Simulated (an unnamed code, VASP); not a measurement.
## SrIr2 in VASP and in the unnamed code

File POSCAR:

```
SrIr2
1.0
    0.0000000000      3.7292534659      3.7292534659
    3.7292534659      0.0000000000      3.7292534659
    3.7292534659      3.7292534659      0.0000000000
Sr Ir
2 4
Direct
    0.0000000000      0.0000000000      0.0000000000
    0.2500000000      0.2500000000      0.2500000000
    0.6250000000      0.6250000000      0.6250000000
    0.1250000000      0.6250000000      0.6250000000
    0.6250000000      0.6250000000      0.1250000000
    0.6250000000      0.1250000000      0.6250000000
```

Contents of INCAR.step1:

```
SYSTEM = SrIr2
ALGO = Normal ; EDIFF = 1E-5
ENCUT = 620 ; GGA = PE
GGA_COMPAT = .FALSE. ; ISMEAR = 0
LASPH = .TRUE. ; LCHARG = .FALSE.
LREAL = .FALSE. ; LWAVE = .TRUE.
NBANDS = 53 ; NELM = 120
PREC = Accurate ; SIGMA = 0.1
```

The input INCAR.step2:

```
SYSTEM = SrIr2
ALGO = Normal ; EDIFF = 1E-6
ENCUT = 620 ; GGA_COMPAT = .FALSE.
ISIF = 2 ; ISMEAR = 0
ISTART = 1 ; LASPH = .TRUE.
LCHARG = .FALSE. ; LMIXTAU = .TRUE.
LREAL = .FALSE. ; LWAVE = .FALSE.
METAGGA = R2SCAN ; NBANDS = 53
NELM = 120 ; PREC = Accurate
SIGMA = 0.1
```

KPOINTS

```
k-points
0
G
  8 8 8
  0 0 0
```

Input for the unnamed code:

```yaml
crystal:
  lattice:
    - [0.0, 3.7292534659, 3.7292534659]
    - [3.7292534659, 0.0, 3.7292534659]
    - [3.7292534659, 3.7292534659, 0.0]
  atoms:
    - { symbol: Sr, position: [0.0, 0.0, 0.0] }
    - { symbol: Sr, position: [0.25, 0.25, 0.25] }
    - { symbol: Ir, position: [0.625, 0.625, 0.625] }
    - { symbol: Ir, position: [0.125, 0.625, 0.625] }
    - { symbol: Ir, position: [0.625, 0.625, 0.125] }
    - { symbol: Ir, position: [0.625, 0.125, 0.625] }
basis:
  ecutwfc: 500
kpoints:
  mp_grid: { grid: [8, 8, 8] }
hamiltonian:
  xc: r2scan
scf:
  occupations: { method: gaussian, width: 0.1 }
output:
  forces: true
  stress: true
  eigenvalues: true
```

Alike in both runs: task single point; functional r2SCAN; k mesh 8 × 8 × 8; occupations gaussian, width 0.1 eV; no spin polarisation.

|  | VASP | unnamed code |
| --- | --- | --- |
| version | VASP 6.6.1 | unnamed code |
| potentials or method | VASP PAW PBE potentials, release 64 (Sr_sv, Ir_sv_GW) | scalar-relativistic, plane waves, PAW |
| plane-wave cutoff (eV) | 620 | 500 |
| valence electrons in the cell | 88 | 88 |

The unnamed code gave:

* gap on the k mesh at the Fermi level (eV): none
* pressure (GPa): 19.0

Problem. What did VASP give for the same quantities?

Solution. gap on the k mesh at the Fermi level (eV): none; pressure (GPa): 19.1.

VASP's potentials were made for PBE, not for r2SCAN. A gap of «none» marks a metal or a gap that the smearing closes. With one functional, cell and mesh, what is left measures potentials, basis and numerics.

Neither program's run includes spin-orbit coupling.

Time and hardware:

|  | VASP | unnamed code |
| --- | --- | --- |
| wall time | not given | 11 s |
| run on | 1 core | 2 threads |
| processor | Intel Xeon Platinum 8488C (Sapphire Rapids) | Arm Neoverse V2 |
| launch command | `mpirun -np 1 vasp_std > vasp.out` | `dft run input.yaml --threads 2 --pin off --max-ram 5120MiB --backend cpu --events-out ev --progress --plain --runs-dir out` |

Each time is that of a single run on a host shared with other jobs, which can slow it. A time includes anything else that the run computed. The unnamed code was a development build.
